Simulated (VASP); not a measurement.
A run of VASP 6.6.1:

File INCAR:

```
PREC = Accurate
ENCUT = 600
EDIFF = 1E-6
ISMEAR = -1
SIGMA = 0.05
LREAL = F
LASPH = T
NELM = 120
ALGO = Normal
ISIF = 2
LWAVE = F
LCHARG = F
GGA = PE
NBANDS = 7
GGA_COMPAT = F
```

File KPOINTS:

```
regular mesh
0
Gamma
  15 15 15
```

The input POSCAR:

```
Mg
1.0
    2.5537362313      0.0000000000      0.0000000000
    0.0000000000      2.5537362313      0.0000000000
    0.0000000000      0.0000000000      2.5537362313
Mg
1
Direct
    0.0000000000      0.0000000000      0.0000000000
```

Potentials or basis: VASP PAW PBE potentials, release 64 (Mg).

The run is started by

```sh
$ cat potpaw_PBE.64/Mg/POTCAR > POTCAR
$ mpirun -np 1 vasp_std > vasp.out
```

Hardware: 1 thread of Intel Xeon 8481C, with other jobs on the host.

Question: Estimate the wall time of this run.

Answer: Wall time 8 s on 1 thread of Intel Xeon 8481C, on a shared host, peak memory 0.13 GiB. Counts: scf iterations 9, k points 120.
